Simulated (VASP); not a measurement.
# Sn3Se (R-3m) in VASP: single point with PBEsol+D4

Aim: the single point of Sn3Se with PBEsol+D4.

Everything below comes from runs of VASP 6.6.1. Logs are shortened: lines on timing, memory, paths and dates and some standing lists are left out, and cuts for length are marked.

## (1) The cell of the first run

Symmetry: R-3m, No. 166, trigonal system. The conventional cell has a = 6.518 Å, b = 6.518 Å, c = 7.983 Å, α = 90.00°, β = 90.00°, γ = 120.00°. Sn (site symmetry 3m) has 1 Sn at 2.00 Å and 1 Se at 2.00 Å within 2.6 Å. Sn (site symmetry -3m) has 2 Sn at 2.00 Å within 2.6 Å. Within 2.6 Å of Se (site symmetry -3m) lie 2 Sn at 2.00 Å.

## (2) Single point, PBEsol+D4

File INCAR:

```
SYSTEM = Sn3Se
  ALGO = Normal
  EDIFF = 1E-6
  ENCUT = 500
  GGA = PS
  GGA_COMPAT = .FALSE.
  ISIF = 2
  ISMEAR = 0
  IVDW = 13
  LASPH = .TRUE.
  LCHARG = .TRUE.
  LELF = .TRUE.
  LREAL = .FALSE.
  LVHAR = .TRUE.
  LWAVE = .FALSE.
  NBANDS = 32
  NELM = 120
  PREC = Accurate
  SIGMA = 0.15
```

File KPOINTS:

```
k-points
0
G
  12 12 12
  0 0 0
```

File POSCAR:

```
Sn3Se
1.0
   -1.5363416280      3.0726832559      3.0726832559
    3.0726832559     -1.5363416280      3.0726832559
    3.0726832559      3.0726832559     -1.5363416280
Sn Se
3 1
Direct
    0.2500000000      0.2500000000      0.2500000000
    0.7500000000      0.7500000000      0.7500000000
    0.5000000000      0.5000000000      0.5000000000
    0.0000000000      0.0000000000      0.0000000000
```

Potentials or basis: VASP PAW PBE potentials, release 64 (Sn_d, Se).

Started as:

```console
cat potpaw_PBE.64/Sn_d/POTCAR potpaw_PBE.64/Se/POTCAR > POTCAR
mpirun -np 1 vasp_std > vasp.out
```

OUTCAR:

```text
SYSTEM = Sn3Se
   EDIFF = 1E-6
   ENCUT = 500
   GGA = PS
   ISIF = 2
   ISMEAR = 0
   IVDW = 13
   LASPH = .TRUE.
   LREAL = .FALSE.
   NELM = 120
   PREC = Accurate

 ion  position               nearest neighbor table
   1  0.250  0.250  0.250-   3 2.00   4 2.00
   2  0.750  0.750  0.750-   3 2.00   4 2.00
   3  0.500  0.500  0.500-   1 2.00   2 2.00
   4  0.000  0.000  0.000-   1 2.00   2 2.00

  LATTYP: Found a simple cubic cell.
 ALAT       =     4.6090248839

  Lattice vectors:

 A1 = (  -1.5363416280,   3.0726832559,   3.0726832559)
 A2 = (   3.0726832559,  -1.5363416280,   3.0726832559)
 A3 = (   3.0726832559,   3.0726832559,  -1.5363416280)

Analysis of symmetry for initial positions (statically):
=====================================================================
 Subroutine PRICEL returns:
 Original cell was already a primitive cell.

 Routine SETGRP: Setting up the symmetry group for a
 simple cubic supercell.

 Subroutine GETGRP returns: Found 12 space group operations
 (whereof 12 operations were pure point group operations)
 out of a pool of 48 trial point group operations.

The static configuration has the point symmetry D_3d.

Analysis of symmetry for dynamics (positions and initial velocities):
=====================================================================
 Subroutine PRICEL returns:
 Original cell was already a primitive cell.

 Routine SETGRP: Setting up the symmetry group for a
 simple cubic supercell.

 Subroutine GETGRP returns: Found 12 space group operations
 (whereof 12 operations were pure point group operations)
 out of a pool of 48 trial point group operations.

The dynamic configuration has the point symmetry D_3d.

 Subroutine INISYM returns: Found 12 space group operations
 (whereof 12 operations are pure point group operations),
 and found     1 'primitive' translations

----------------------------------------------------------------------------------------

                                     Primitive cell

  volume of cell :      97.9100

  direct lattice vectors                    reciprocal lattice vectors
    -1.536341628  3.072683256  3.072683256    -0.072321878  0.144643755  0.144643755
     3.072683256 -1.536341628  3.072683256     0.144643755 -0.072321878  0.144643755
     3.072683256  3.072683256 -1.536341628     0.144643755  0.144643755 -0.072321878

  length of vectors
     4.609024884  4.609024884  4.609024884     0.216965633  0.216965633  0.216965633

  position of ions in fractional coordinates (direct lattice)
     0.250000000  0.250000000  0.250000000
     0.750000000  0.750000000  0.750000000
     0.500000000  0.500000000  0.500000000
     0.000000000  0.000000000  0.000000000

  ion indices of the primitive-cell ions
   primitive index   ion index
                 1           1
                 2           2
                 3           3
                 4           4

----------------------------------------------------------------------------------------

 KPOINTS: k-points

Automatic generation of k-mesh.
 Grid dimensions read from file:
 generate k-points for:   12   12   12

 Generating k-lattice:

  Cartesian coordinates                     Fractional coordinates (reciprocal lattice)
    -0.006026823  0.012053646  0.012053646     0.083333333  0.000000000  0.000000000
     0.012053646 -0.006026823  0.012053646     0.000000000  0.083333333  0.000000000
     0.012053646  0.012053646 -0.006026823     0.000000000  0.000000000  0.083333333

  Length of vectors
     0.018080469  0.018080469  0.018080469

  Shift w.r.t. Gamma in fractional coordinates (k-lattice)
     0.000000000  0.000000000  0.000000000

 Subroutine IBZKPT returns following result:
 ===========================================

 Found    189 irreducible k-points:

 Following reciprocal coordinates:
            Coordinates               Weight
  0.000000  0.000000  0.000000      1.000000
  0.083333  0.000000  0.000000      6.000000
  0.166667  0.000000  0.000000      6.000000
  0.250000  0.000000  0.000000      6.000000
  0.333333  0.000000  0.000000      6.000000
  0.416667  0.000000  0.000000      6.000000
[... 16 lines left out ...]
  0.333333  0.166667  0.000000     12.000000
 -0.166667  0.333333  0.000000     12.000000
 [... further k-points ...]
   k-points           NKPTS =    189   k-points in BZ     NKDIM =    189   number of bands    NBANDS=     32
   number of dos      NEDOS =    301   number of ions     NIONS =      4
   total plane-waves  NPLWV =  46656
   dimension x,y,z NGX =    36 NGY =   36 NGZ =   36
   dimension x,y,z NGXF=    72 NGYF=   72 NGZF=   72
   ions per type =               3   1
   NGX,Y,Z   is equivalent  to a cutoff of  12.99, 12.99, 12.99 a.u.
   NGXF,Y,Z  is equivalent  to a cutoff of  25.97, 25.97, 25.97 a.u.
 SYSTEM =  Sn3Se
   PREC   = accura    normal or accurate (medium, high low for compatibility)
   ISTART =      0    job   : 0-new  1-cont  2-samecut
   ICHARG =      2    charge: 1-file 2-atom 10-const
   ISPIN  =      1    spin polarized calculation?
   LNONCOLLINEAR =      F non collinear calculations
   LSORBIT =      F    spin-orbit coupling
   LASPH  =      T    aspherical Exc in radial PAW
   ENCUT  =  500.0 eV  36.75 Ry    6.06 a.u.   8.40  8.40  8.40*2*pi/ulx,y,z
   NELM   =    120;   NELMIN=  2; NELMDL= -5     # of ELM steps
   EDIFF  = 0.1E-05   stopping-criterion for ELM
   LREAL  =      F    real-space projection
   EDIFFG = 0.1E-04   stopping-criterion for IOM
   NSW    =      0    number of steps for IOM
   IBRION =     -1    ionic relax: 0-MD 1-quasi-New 2-CG
   NFREE  =      0    steps in history (QN), initial steepest desc. (CG)
   ISIF   =      2    stress and relaxation
   ISYM   =      2    0-nonsym 1-usesym 2-fastsym
   POTIM  = 0.5000    time-step for ionic-motion
   TEBEG  =    0.0;   TEEND  =   0.0 temperature during run
   PSTRESS=    0.0 pullay stress
   NELECT =      48.0000    total number of electrons
   NUPDOWN=      -1.0000    fix difference up-down
   EMIN   =  10.00;   EMAX   =-10.00  energy-range for DOS
   EFERMI =   0.00;   METHOD = LEGACY
   ISMEAR =     0;   SIGMA  =   0.15  broadening in eV -4-tet -1-fermi 0-gaus
   EFERMI_NEDOS =   21; number of points for ismear=-14 and -15
   IALGO  =     38    algorithm
   IMIX   =      4    mixing-type and parameters
     AMIX     =   0.40;   BMIX     =  1.00
     AMIX_MAG =   1.60;   BMIX_MAG =  1.00
  volume/ion in A,a.u.               =      24.48       165.18
  Fermi-wavevector in a.u.,A,eV,Ry     =   1.290861  2.439374 22.671693  1.666322
  Thomas-Fermi vector in A             =   2.422667
   LORBIT       =      0    0 simple, 1 ext, 2 COOP (PROOUT), +10 PAW based schemes
   GGA     = PS    functional components
   LHFCALC =     F    Hartree Fock is set to
   AEXX    =    0.0000 exact exchange contribution
   IVDW    =    13    specifies the selected vdW correction
   LEPSILON=     F    determine dielectric tensor
   LRPA    =     F    only Hartree local field effects (RPA)
 non-spin polarized calculation
 Gauss-broadening in eV      SIGMA  =   0.15
  energy-cutoff  :      500.00
  volume of cell :       97.91
 maximum number of plane-waves:      2517
 NGX is ok and might be reduce to    36

 number of electron      48.0000013 magnetization

 Free energy of the ion-electron system (eV)
  ---------------------------------------------------
  ext. energy  EPLUGINS =         0.00000000
  ---------------------------------------------------
  free energy    TOTEN  =         1.96911144 eV

  energy without entropy =        1.98977531  energy(sigma->0) =        1.97944337

 E-fermi :   8.1872     XC(G=0): -10.3189

 val. band max:        8.1859587292   @ k =   0.4167   0.2500   0.1667
 cond. band min:       8.1892835793   @ k =   0.5000   0.0000   0.0000
 fundamental gap:      0.0033248500
 Fermi energy:         8.1871558868

 k-point     1 :       0.0000    0.0000    0.0000
  band No.  band energies     occupation
      1     -18.2740      2.00000
      2     -16.2540      2.00000
      3     -16.2540      2.00000
      4     -16.0889      2.00000
      5     -15.1993      2.00000
      6     -15.1993      2.00000
[... 24 lines left out ...]
     31      14.6363      0.00000
     32      14.9174      0.00000

 k-point     2 :       0.0833    0.0000    0.0000
  band No.  band energies     occupation
      1     -18.2709      2.00000
      2     -16.2549      2.00000
      3     -16.2541      2.00000
      4     -16.1000      2.00000
      5     -15.1974      2.00000
      6     -15.1971      2.00000
[... 24 lines left out ...]
     31      14.7773      0.00000
     32      15.0115      0.00000

 k-point     3 :       0.1667    0.0000    0.0000
  band No.  band energies     occupation
      1     -18.2624      2.00000
      2     -16.2575      2.00000
      3     -16.2546      2.00000
      4     -16.1300      2.00000
      5     -15.1922      2.00000
      6     -15.1911      2.00000
[... 24 lines left out ...]
     31      15.0632      0.00000
     32      15.1971      0.00000

 k-point     4 :       0.2500    0.0000    0.0000
  band No.  band energies     occupation
      1     -18.2506      2.00000
      2     -16.2611      2.00000
      3     -16.2553      2.00000
      4     -16.1703      2.00000
      5     -15.1850      2.00000
      6     -15.1828      2.00000
[... 654 lines left out ...]
     31      14.3301      0.00000
     32      15.1923      0.00000

 k-point    23 :       0.3333    0.1667    0.0000
  band No.  band energies     occupation
      1     -18.2260      2.00000
      2     -16.2672      2.00000
      3     -16.2587      2.00000
      4     -16.2478      2.00000
      5     -15.1699      2.00000
      6     -15.1670      2.00000
[... 24 lines left out ...]
     31      13.5733      0.00000
     32      15.0331      0.00000

 k-point    24 :      -0.1667    0.3333    0.0000
  band No.  band energies     occupation
      1     -18.2629      2.00000
      2     -16.2567      2.00000
      3     -16.2495      2.00000
      4     -16.1289      2.00000
      5     -15.1918      2.00000
      6     -15.1893      2.00000
[... 24 lines left out ...]
     31      13.9058      0.00000
     32      15.6206      0.00000

 [... further k-points ...]

------------------------ aborting loop because EDIFF is reached ----------------------------------------

  DFT-D4 for vdW energy calculation

  Edisp (eV):   -1.28160

  FORCE on cell =-STRESS in cart. coord.  units (eV):
  Direction    XX          YY          ZZ          XY          YZ          ZX
  --------------------------------------------------------------------------------------
  -------------------------------------------------------------------------------------
  Total      49.14628    49.14628    49.14628    46.63770    46.63770    46.63770
  in kB     804.21851   804.21851   804.21851   763.16863   763.16863   763.16863
  external pressure =      804.22 kB  Pullay stress =        0.00 kB

 VOLUME and BASIS-vectors are now :
 -----------------------------------------------------------------------------
  energy-cutoff  :      500.00
  volume of cell :       97.91
      direct lattice vectors                 reciprocal lattice vectors
    -1.536341628  3.072683256  3.072683256    -0.072321878  0.144643755  0.144643755
     3.072683256 -1.536341628  3.072683256     0.144643755 -0.072321878  0.144643755
     3.072683256  3.072683256 -1.536341628     0.144643755  0.144643755 -0.072321878

 POSITION                                       TOTAL-FORCE (eV/Angst)
 -----------------------------------------------------------------------------------
      1.15226      1.15226      1.15226        -3.931862     -3.931862     -3.931862
      3.45677      3.45677      3.45677         3.931862      3.931862      3.931862
      2.30451      2.30451      2.30451        -0.000000      0.000000     -0.000000
      0.00000      0.00000      0.00000        -0.000000     -0.000000     -0.000000
 -----------------------------------------------------------------------------------
    total drift:                                0.000000      0.000000     -0.000000

  FREE ENERGIE OF THE ION-ELECTRON SYSTEM (eV)
  ---------------------------------------------------
  free  energy   TOTEN  =         0.6875140832 eV

  energy  without entropy=        0.7081779630  energy(sigma->0) =        0.69784602
```

It took 9.5 min on 1 thread of Oxide Virtual Turin-like, shared host; peak memory 0.51 GiB.

What came out:

```yaml
Free_energy: 0.6875 eV
Pressure: 80.4 GPa
Largest_force: 6.810 eV/Å
Band_gap_on_the_k_mesh: zero (bands 24 and 25 overlap by 3.35 eV)
Dispersion_energy_per_atom: -0.320 eV
```

Forces in eV/Å, atoms in the order of the input:
```
Sn  -3.932 -3.932 -3.932
Sn   3.932  3.932  3.932
Sn   0.000  0.000  0.000
Se   0.000  0.000  0.000
```

Caveat: the cell stands under pressure; the PAW data sets were made with another functional, which shifts forces and pressure a little; spin-orbit coupling is left out, which moves the levels of the heavy elements.
